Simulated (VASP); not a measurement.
Input of a VASP 6.6.1 run:

INCAR

```
  ALGO = Normal
  EDIFF = 1E-6
  ENCUT = 400
  GGA = PE
  GGA_COMPAT = False
  ISIF = 2
  ISMEAR = 0
  LASPH = True
  LCHARG = True
  LELF = True
  LREAL = False
  LVHAR = True
  LWAVE = False
  NBANDS = 18
  NELM = 120
  PREC = Accurate
  SIGMA = 0.1
```

KPOINTS

```
k-points
0
Gamma
  6 6 6
```

The input POSCAR:

```
Na
1.0
    0.0000000000      4.2490661705      4.2490661705
    4.2490661705      0.0000000000      4.2490661705
    4.2490661705      4.2490661705      0.0000000000
Na
3
Direct
    0.2500000000      0.2500000000      0.2500000000
    0.7500000000      0.7500000000      0.7500000000
    0.5000000000      0.5000000000      0.5000000000
```

Potentials or basis: VASP PAW PBE potentials, release 64 (Na_pv).

The run is started by

```sh
$ cat potpaw_PBE.64/Na_pv/POTCAR > POTCAR
$ mpirun -np 1 vasp_std > vasp.out
```

Task: What does it give for the pressure?

Result: -0.8 GPa.

Task: Predict the band gap on the k mesh.

Result: Zero (an odd number of electrons rules out a gap without spin polarisation).

Time and hardware: the PBE single point behind this (3 atoms in its input) took 20 s on one MPI rank of Intel Xeon Platinum 8488C (Sapphire Rapids). The host was shared, so the time is rough.
